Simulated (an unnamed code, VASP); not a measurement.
## Bi in VASP and in the unnamed code

File POSCAR:

```
Bi
1.0
    3.7629691289      0.0000000000      0.0000000000
   -1.8814845645      3.2588268592      0.0000000000
    0.0000000000      0.0000000000      6.1074981812
Bi
2
Direct
    0.3333333333      0.6666666667      0.2500000000
    0.6666666667      0.3333333333      0.7500000000
```

Contents of INCAR.step1:

```
PREC = Accurate
ENCUT = 600
ISMEAR = 0
SIGMA = 0.1
LREAL = F
LASPH = T
NELM = 60
GGA = PE
ALGO = Normal
EDIFF = 1E-4
LWAVE = T
LCHARG = F
```

The input INCAR.step2:

```
PREC = Accurate
ENCUT = 600
EDIFF = 1E-6
ISMEAR = 0
SIGMA = 0.1
LREAL = F
LASPH = T
NELM = 60
ALGO = Normal
ISIF = 3
LWAVE = F
LCHARG = F
METAGGA = R2SCAN
LMIXTAU = T
IBRION = 2
NSW = 90
EDIFFG = -0.04
ISTART = 1
```

Contents of KPOINTS:

```
Automatic mesh
0
Gamma
  6 6 4
```

Input for the unnamed code:

```yaml
crystal:
  lattice:
    - [3.7629691289, 0.0, 0.0]
    - [-1.8814845645, 3.2588268592, 0.0]
    - [0.0, 0.0, 6.1074981812]
  atoms:
    - { symbol: Bi, position: [0.3333333333, 0.6666666667, 0.25] }
    - { symbol: Bi, position: [0.6666666667, 0.3333333333, 0.75] }
basis:
  ecutwfc: 500
kpoints:
  mp_grid: { grid: [6, 6, 4] }
hamiltonian:
  xc: r2scan
scf:
  occupations: { method: gaussian, width: 0.1 }
  lower_state_search: "off"
output:
  forces: true
  stress: true
  eigenvalues: true
relax:
  adjacent_minimum: "off"
  f_tol: 0.04
  max_steps: 70
  cell: { stress_tol: 0.4 }
```

Alike in both runs: task relaxation of cell and atoms; functional r2SCAN; k mesh 6 × 6 × 4; occupations gaussian, width 0.1 eV; no spin polarisation.

|  | VASP | unnamed code |
| --- | --- | --- |
| version | VASP 6.6.1 | unnamed code |
| potentials or method | VASP PAW PBE potentials, release 64 (Bi_d), cutoff 600 eV | scalar-relativistic, plane waves, PAW |
| valence electrons in the cell | 30 | 30 |

```tsv
	VASP	unnamed code	unnamed code less VASP
gap on the k mesh at the Fermi level, each at its own relaxed structure (eV)	none	none	-
relaxed volume (Å³/atom)	30.83	30.97	+0.142
relaxed length of the cell vector where the two differ most in proportion (Å)	5.874	5.884	+0.0100
```

VASP's potentials were made for PBE, not for r2SCAN. A gap of «none» marks a metal or a gap that the smearing closes.

Neither program's run includes spin-orbit coupling. Noted on VASP's run: the volume moved by over 15 %.
